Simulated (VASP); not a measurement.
# Sr2Ge2As (P-3m1) in VASP: further runs, part 2 of 2

VASP 6.6.1.

### 4 Relaxation of cell and atoms, PBE

This run uses another cell than the first one, of 24.05 Å³/atom.

File INCAR:

```
ALGO = Normal
EDIFF = 1E-6
EDIFFG = -0.04
ENCUT = 600
GGA = PE
IBRION = 2
ISIF = 3
ISMEAR = 0
LASPH = True
LCHARG = False
LREAL = False
LWAVE = False
NELM = 80
NSW = 90
PREC = Accurate
SIGMA = 0.1
```

File KPOINTS:

```
k-points
0
Gamma
  6 6 4
```

File POSCAR:

```
Sr2Ge2As
1.0
    4.7121713200      0.0000000000      0.0000000000
   -2.3560856600      4.0808600700      0.0000000000
    0.0000000000      0.0000000000      6.2539783900
Sr Ge As
2 2 1
Direct
    0.3333333300      0.6666666700      0.8144244800
    0.6666666700      0.3333333300      0.1855755200
    0.0000000000      0.0000000000      0.1715468500
    0.0000000000      0.0000000000      0.8284531500
    0.0000000000      0.0000000000      0.5000000000
```

Potentials or basis: VASP PAW PBE potentials, release 64 (Sr_sv, Ge_d, As).

The run is started by

```console
cat potpaw_PBE.64/Sr_sv/POTCAR potpaw_PBE.64/Ge_d/POTCAR potpaw_PBE.64/As/POTCAR > POTCAR
mpirun -np 1 vasp_std > vasp.out
```

OUTCAR:

```text
EDIFF = 1E-6
   EDIFFG = -0.04
   ENCUT = 600
   GGA = PE
   IBRION = 2
   ISIF = 3
   ISMEAR = 0
   LASPH = True
   LREAL = False
   NELM = 80
   NSW = 90
   PREC = Accurate

 ion  position               nearest neighbor table
   1  0.333  0.667  0.814-   4 2.72   4 2.72   4 2.72   5 3.36   5 3.36   5 3.36   3 3.52   3 3.52
                             3 3.52   2 3.58   2 3.58   2 3.58   2 4.78   2 4.78   2 4.78
   2  0.667  0.333  0.186-   3 2.72   3 2.72   3 2.72   5 3.36   5 3.36   5 3.36   4 3.52   4 3.52
                             4 3.52   1 3.58   1 3.58   1 3.58   1 4.78   1 4.78   1 4.78
   3  0.000  0.000  0.172-   5 2.05   4 2.15   2 2.72   2 2.72   2 2.72   1 3.52   1 3.52   1 3.52

   4  0.000  0.000  0.828-   5 2.05   3 2.15   1 2.72   1 2.72   1 2.72   2 3.52   2 3.52   2 3.52

   5  0.000  0.000  0.500-   3 2.05   4 2.05   1 3.36   2 3.36   1 3.36   2 3.36   2 3.36   1 3.36

  LATTYP: Found a hexagonal cell.
 ALAT       =     4.7121713200
 C/A-ratio  =     1.3271967349

  Lattice vectors:

 A1 = (   4.7121713200,   0.0000000000,   0.0000000000)
 A2 = (  -2.3560856600,   4.0808600700,   0.0000000000)
 A3 = (   0.0000000000,   0.0000000000,   6.2539783900)

Analysis of symmetry for initial positions (statically):
=====================================================================
 Subroutine PRICEL returns:
 Original cell was already a primitive cell.

 Routine SETGRP: Setting up the symmetry group for a
 hexagonal supercell.

 Subroutine GETGRP returns: Found 12 space group operations
 (whereof 12 operations were pure point group operations)
 out of a pool of 24 trial point group operations.

The static configuration has the point symmetry D_3d.

Analysis of symmetry for dynamics (positions and initial velocities):
=====================================================================
 Subroutine PRICEL returns:
 Original cell was already a primitive cell.

 Routine SETGRP: Setting up the symmetry group for a
 hexagonal supercell.

 Subroutine GETGRP returns: Found 12 space group operations
 (whereof 12 operations were pure point group operations)
 out of a pool of 24 trial point group operations.

The dynamic configuration has the point symmetry D_3d.

 Subroutine INISYM returns: Found 12 space group operations
 (whereof 12 operations are pure point group operations),
 and found     1 'primitive' translations

----------------------------------------------------------------------------------------
[... 123 lines left out ...]
   GGA     = PE    functional components
   LHFCALC =     F    Hartree Fock is set to
   AEXX    =    0.0000 exact exchange contribution
   IVDW    =     0    specifies the selected vdW correction
   LEPSILON=     F    determine dielectric tensor
   LRPA    =     F    only Hartree local field effects (RPA)
 conjugate gradient relaxation of ions
 non-spin polarized calculation
 Gauss-broadening in eV      SIGMA  =   0.10
  energy-cutoff  :      600.00
  volume of cell :      120.26
 maximum number of plane-waves:      4042
 NGX is ok and might be reduce to    40

--------------------------------------- Ionic step        1  -------------------------------------------

 number of electron      53.0000002 magnetization

 Free energy of the ion-electron system (eV)
  ---------------------------------------------------
  ext. energy  EPLUGINS =         0.00000000
  ---------------------------------------------------
  free energy    TOTEN  =       -13.13005966 eV

  energy without entropy =      -13.11958252  energy(sigma->0) =      -13.12482109

 E-fermi :   5.1046     XC(G=0):  -9.7006

 val. band max:        5.1024808083   @ k =   0.0000   0.0000   0.0000
 cond. band min:       5.1792931948   @ k =   0.3333   0.1667   0.0000
 fundamental gap:      0.0768123865
 Fermi energy:         5.1045799119

 k-point     1 :       0.0000    0.0000    0.0000
  band No.  band energies     occupation
      1     -30.4884      2.00000
      2     -30.4120      2.00000
      3     -20.3802      2.00000
      4     -20.0028      2.00000
      5     -20.0028      2.00000
      6     -19.7794      2.00000
[... 915 lines left out ...]
  FREE ENERGIE OF THE ION-ELECTRON SYSTEM (eV)
  ---------------------------------------------------
  free  energy   TOTEN  =       -17.5723445487 eV

  energy  without entropy=      -17.5431859748  energy(sigma->0) =      -17.55776526

[... ionic steps 4 to 21 ...]

--------------------------------------- Ionic step       22  -------------------------------------------

 number of electron      53.0000013 magnetization

------------------------ aborting loop because EDIFF is reached ----------------------------------------
[... 73 lines left out ...]
--------------------------------------- Ionic step       24  -------------------------------------------

 number of electron      53.0000010 magnetization

 Free energy of the ion-electron system (eV)
  ---------------------------------------------------
  ext. energy  EPLUGINS =         0.00000000
  ---------------------------------------------------
  free energy    TOTEN  =       -18.68493391 eV

  energy without entropy =      -18.67826095  energy(sigma->0) =      -18.68159743

 E-fermi :   2.4613     XC(G=0):  -8.2463

 val. band max:        2.3675123363   @ k =   0.1667   0.0000   0.0000
 cond. band min:       2.5100212895   @ k =   0.5000  -0.0000   0.2500
 fundamental gap:      0.1425089533
 Fermi energy:         2.4612999819

 k-point     1 :       0.0000    0.0000    0.0000
  band No.  band energies     occupation
      1     -33.5170      2.00000
      2     -33.5100      2.00000
      3     -22.0060      2.00000
      4     -21.8632      2.00000
      5     -21.8632      2.00000
      6     -21.8065      2.00000
[... 837 lines left out ...]
  FREE ENERGIE OF THE ION-ELECTRON SYSTEM (eV)
  ---------------------------------------------------
  free  energy   TOTEN  =       -18.6849339100 eV

  energy  without entropy=      -18.6782609524  energy(sigma->0) =      -18.68159743

 reached required accuracy - stopping structural energy minimisation
```

OSZICAR:

```text
N       E                     dE             d eps       ncg     rms          rms(c)
DAV:   1     0.585205004196E+03    0.58521E+03   -0.27622E+04  1753   0.352E+03
DAV:   2     0.795670568457E+02   -0.50564E+03   -0.49545E+03  1488   0.900E+02
[... 253 lines left out ...]
DAV:   1    -0.186885536225E+02   -0.42658E-02   -0.11813E-01  1768   0.340E+00    0.394E-01
DAV:   2    -0.186859951029E+02    0.25585E-02   -0.11397E-02  1993   0.108E+00    0.190E-01
DAV:   3    -0.186849701941E+02    0.10249E-02   -0.19140E-03  1982   0.374E-01    0.100E-01
DAV:   4    -0.186849524173E+02    0.17777E-04   -0.39440E-04  2326   0.102E-01    0.959E-02
DAV:   5    -0.186849541836E+02   -0.17663E-05   -0.31671E-05  2002   0.316E-02    0.395E-02
DAV:   6    -0.186849344775E+02    0.19706E-04   -0.30458E-05  2313   0.400E-02    0.196E-02
DAV:   7    -0.186849339100E+02    0.56751E-06   -0.35591E-06  1635   0.148E-02
  24 F= -.18684934E+02 E0= -.18681597E+02  d E =-.646534E-03
```

It took 43 min on 1 thread of Intel Xeon 6975P-C (Granite Rapids), shared host; peak memory 0.36 GiB.

Results:

* Free energy: -18.6849 eV
* Relaxed volume: 34.73 Å³/atom
* Relaxed cell: a = 5.025 Å, b = 5.025 Å, c = 7.940 Å, α = 90.00°, β = 90.00°, γ = 120.00°
* Space group after relaxing (to 0.1 Å): P-3m1 (No. 164)
* Energy gained by relaxing: 1111.0 meV/atom
* Ionic steps: 24
* Pressure after relaxing: 0.1 GPa
* Largest force after relaxing: 0.027 eV/Å
* Band gap on the k mesh: zero (an odd number of electrons rules out a gap without spin polarisation)

Forces in eV/Å, atoms in the order of the input:
```
Sr   0.000  0.000  0.027
Sr   0.000  0.000 -0.027
Ge   0.000  0.000 -0.017
Ge   0.000  0.000  0.017
As   0.000  0.000  0.000
```

Step by step:
```csv
step,energy change (eV),largest force (eV/Å),pressure (GPa),volume (Å³)
1,0.0000,3.5260,31.49,120.26
2,-3.6745,0.7655,-3.49,219.75
3,-4.4423,1.0925,2.40,170.59
4,-4.4717,1.0633,0.99,178.20
5,-4.4719,1.0709,1.22,176.64
6,-4.7042,0.8597,-0.11,185.09
7,-4.7388,0.7431,-0.71,190.01
8,-4.8302,0.6981,-0.55,187.80
9,-4.9892,0.7161,-0.01,181.27
10,-5.0014,0.9444,0.28,178.90
11,-5.0768,0.9443,0.32,178.15
12,-5.2183,0.8465,0.65,175.90
13,-5.2304,0.7543,0.92,174.82
14,-5.2795,0.7483,0.79,175.15
15,-5.3940,0.5231,0.40,176.12
16,-5.3174,0.8018,0.12,177.91
17,-5.4189,0.3984,0.22,176.74
18,-5.4713,0.3429,-0.09,177.04
19,-5.5107,0.7006,-0.69,177.63
20,-5.5114,0.6599,-0.62,177.57
21,-5.5337,0.4888,-0.40,176.13
22,-5.5542,0.0305,0.21,173.01
23,-5.5542,0.0390,0.18,173.10
24,-5.5549,0.0265,0.09,173.64
```

Final structure:
```yaml
crystal:
  lattice:
    - [5.02523, 0.00000, 0.00000]
    - [-2.51262, 4.35198, 0.00000]
    - [0.00000, 0.00000, 7.93954]
  atoms:
    - { symbol: Sr, position: [0.33333, 0.66667, 0.69925] }
    - { symbol: Sr, position: [0.66667, 0.33333, 0.30075] }
    - { symbol: Ge, position: [0.00000, 0.00000, 0.14521] }
    - { symbol: Ge, position: [0.00000, 0.00000, 0.85479] }
    - { symbol: As, position: [0.00000, 0.00000, 0.50000] }
```

Caveat: the volume moved by over 15 % at a fixed basis, so the end points are rough; an odd number of electrons without spin polarisation forces a metal; a magnetic or distorted state may lie lower.

### 5 Single point, PBE

This run uses another cell than the first one, of 34.64 Å³/atom.

File INCAR:

```
  PREC = Accurate
  ENCUT = 520
  EDIFF = 1E-6
  ISMEAR = 0
  SIGMA = 0.1
  LREAL = F
  LASPH = T
  NELM = 60
  ALGO = Normal
  ISIF = 2
  LWAVE = F
  LCHARG = F
  GGA = PE
  NBANDS = 34
```

File KPOINTS:

```
Automatic mesh
0
Gamma
  12 12 6
```

File POSCAR:

```
Sr2Ge2As
1.0
    5.0555725490      0.0000000000      0.0000000000
   -2.5277862745      4.3782542581      0.0000000000
    0.0000000000      0.0000000000      7.8247789235
Sr Ge As
2 2 1
Direct
    0.3333333333      0.6666666667      0.7045276741
    0.6666666667      0.3333333333      0.2954723259
    0.0000000000      0.0000000000      0.1477095255
    0.0000000000      0.0000000000      0.8522904745
    0.0000000000      0.0000000000      0.5000000000
```

Potentials or basis: VASP PAW PBE potentials, release 64 (Sr_sv, Ge_d, As).

The run is started by

```console
cat potpaw_PBE.64/Sr_sv/POTCAR potpaw_PBE.64/Ge_d/POTCAR potpaw_PBE.64/As/POTCAR > POTCAR
mpirun -np 1 vasp_std > vasp.out
```

OUTCAR:

```text
PREC = Accurate
   ENCUT = 520
   EDIFF = 1E-6
   ISMEAR = 0
   LREAL = F
   LASPH = T
   NELM = 60
   ISIF = 2
   GGA = PE

 ion  position               nearest neighbor table
   1  0.333  0.667  0.705-   4 3.14   4 3.14   4 3.14   5 3.33   5 3.33   5 3.33   2 4.33   2 4.33
                             2 4.33
   2  0.667  0.333  0.295-   3 3.14   3 3.14   3 3.14   5 3.33   5 3.33   5 3.33   1 4.33   1 4.33
                             1 4.33
   3  0.000  0.000  0.148-   4 2.31   5 2.76   2 3.14   2 3.14   2 3.14
[... 1096 lines left out ...]
  -------------------------------------------------------------------------------------
  Total        0.0918643      0.0918643      0.0965253      0.0000000     -0.0000000      0.0000000
  in kB        0.8497948      0.8497948      0.8929112      0.0000000     -0.0000000      0.0000000
  external PRESSURE =       0.8641669 kB  Pullay stress =       0.0000000 kB

 VOLUME and BASIS-vectors are now :
 -----------------------------------------------------------------------------
  energy-cutoff  :      520.00
  volume of cell :      173.20
      direct lattice vectors                 reciprocal lattice vectors
     5.055572549  0.000000000  0.000000000     0.197801533  0.114200768  0.000000000
    -2.527786274  4.378254258  0.000000000     0.000000000  0.228401537  0.000000000
     0.000000000  0.000000000  7.824778924     0.000000000  0.000000000  0.127799138

 POSITION                                       TOTAL-FORCE (eV/Angst)
 -----------------------------------------------------------------------------------
     -0.00000      2.91884      5.51277         0.000000     -0.000000      0.000237
      2.52779      1.45942      2.31201         0.000000      0.000000     -0.000237
      0.00000      0.00000      1.15579        -0.000000     -0.000000     -0.005512
      0.00000      0.00000      6.66898         0.000000      0.000000      0.005512
      0.00000      0.00000      3.91239        -0.000000      0.000000      0.000000
 -----------------------------------------------------------------------------------
    total drift:                                0.000000     -0.000000     -0.000000

  FREE ENERGIE OF THE ION-ELECTRON SYSTEM (eV)
  ---------------------------------------------------
  free  energy   TOTEN  =       -18.6960864049 eV

  energy  without entropy=      -18.6856970045  energy(sigma->0) =      -18.69089170
```

OSZICAR:

```text
N       E                     dE             d eps       ncg     rms          rms(c)
DAV:   1     0.507412278152E+03    0.50741E+03   -0.24991E+04  8174   0.248E+03
DAV:   2     0.624980676610E+02   -0.44491E+03   -0.43227E+03  6912   0.711E+02
DAV:   3    -0.120676562290E+02   -0.74566E+02   -0.73561E+02  8218   0.178E+02
DAV:   4    -0.189748310816E+02   -0.69072E+01   -0.68829E+01 11286   0.503E+01
DAV:   5    -0.191824882167E+02   -0.20766E+00   -0.20738E+00  9624   0.843E+00    0.194E+01
DAV:   6    -0.187634380871E+02    0.41905E+00   -0.78518E-01  9784   0.334E+00    0.118E+01
DAV:   7    -0.186993880839E+02    0.64050E-01   -0.88776E-01  9320   0.370E+00    0.100E+00
DAV:   8    -0.186942723417E+02    0.51157E-02   -0.12069E-01  9548   0.130E+00    0.432E-01
DAV:   9    -0.186953070532E+02   -0.10347E-02   -0.93958E-03  9592   0.484E-01    0.172E-01
DAV:  10    -0.186959228525E+02   -0.61580E-03   -0.10131E-03  8610   0.129E-01    0.481E-02
DAV:  11    -0.186960435302E+02   -0.12068E-03   -0.12719E-04  9980   0.536E-02    0.241E-02
DAV:  12    -0.186960807058E+02   -0.37176E-04   -0.66570E-05  8668   0.279E-02    0.109E-02
DAV:  13    -0.186960860801E+02   -0.53742E-05   -0.10596E-05  6996   0.162E-02    0.381E-03
DAV:  14    -0.186960864049E+02   -0.32487E-06   -0.14309E-06  6514   0.600E-03
   1 F= -.18696086E+02 E0= -.18690892E+02  d E =-.103894E-01
```

stdout:

```text
POSCAR found type information on POSCAR SrGeAs
 POSCAR found :  3 types and       5 ions
 scaLAPACK will be used
 LDA part: xc-table for (Slater+PW92), standard interpolation
 POSCAR, INCAR and KPOINTS ok, starting setup
 FFT: planning ... GRIDC
 FFT: planning ... GRID_SOFT
 FFT: planning ... GRID
 WAVECAR not read
 entering main loop
```

Run time: 15 min. Hardware: 1 thread of Intel Xeon 6975P-C (Granite Rapids), shared host; peak memory 0.71 GiB.

Results:

```yaml
Free_energy: -18.6961 eV
Pressure: 0.1 GPa
Largest_force: 0.006 eV/Å
Band_gap_on_the_k_mesh: zero (an odd number of electrons rules out a gap without spin polarisation)
```

Forces in eV/Å, atoms in the order of the input:
```
Sr   0.000  0.000  0.000
Sr   0.000  0.000  0.000
Ge   0.000  0.000 -0.006
Ge   0.000  0.000  0.006
As   0.000  0.000  0.000
```

Levels at points of the mesh, in eV from the Fermi level:
| k point | band 22 | band 23 | band 24 | band 25 | band 26 | band 27 | band 28 | band 29 | band 30 | band 31 |
| --- | --- | --- | --- | --- | --- | --- | --- | --- | --- | --- |
| (0.00, 0.00, 0.00) | -2.21 | -2.21 | -0.85 | -0.43 | -0.38 | -0.38 | 0.13 | 0.13 | 0.58 | 2.75 |
| (0.50, 0.00, 0.00) | -3.36 | -1.99 | -1.40 | -0.99 | -0.74 | -0.42 | -0.39 | 0.74 | 1.25 | 2.87 |
| (0.00, 0.00, 0.50) | -4.01 | -1.98 | -1.98 | -1.29 | -1.29 | 1.06 | 1.32 | 1.32 | 1.79 | 3.03 |
| (0.50, 0.00, 0.50) | -3.74 | -2.99 | -2.41 | -1.85 | -1.26 | 0.71 | 0.96 | 1.16 | 2.37 | 3.11 |

Caveat: an odd number of electrons without spin polarisation forces a metal; a magnetic or distorted state may lie lower.

### 6 Overview

| task | cell | k mesh | cutoff (eV) | gap on the mesh (eV) | pressure (GPa) | largest force (eV/Å) |
| --- | --- | --- | --- | --- | --- | --- |
| single point | a = 5.031, b = 5.031, c = 7.946 Å, angles 90.0, 90.0, 120.0°, 5 atoms, atomic positions A | 6 × 6 × 4 | 520 | none | 0.0 | 0.01 |
| single point | a = 4.712, b = 4.712, c = 6.254 Å, angles 90.0, 90.0, 120.0°, 5 atoms, atomic positions B | 6 × 6 × 4 | 520 | none | 31.5 | 3.53 |
| relaxation of cell and atoms | relaxed from a = 4.712, b = 4.712, c = 6.254 Å, angles 90.0, 90.0, 120.0°, 5 atoms, atomic positions B | 6 × 6 × 4 | 600 | none | 0.1 | 0.03 |
| single point | a = 5.056, b = 5.056, c = 7.825 Å, angles 90.0, 90.0, 120.0°, 5 atoms, atomic positions C | 12 × 12 × 6 | 520 | none | 0.1 | 0.01 |

Alike in all rows: level PBE; potentials or basis VASP PAW PBE potentials, release 64 (Sr_sv, Ge_d, As); no spin polarisation; smearing gaussian 0.1 eV.

Caveats: an odd number of electrons without spin polarisation forces a metal; a magnetic or distorted state may lie lower; the stress differs along the axes, from 20 to 55 GPa (at least some runs); the volume moved by over 15 % at a fixed basis, so the end points are rough (at least some runs).

Absolute energies hang on the potentials; compare differences alone.

The gap in the log of VASP goes by the Fermi energy; the results here count the filled bands.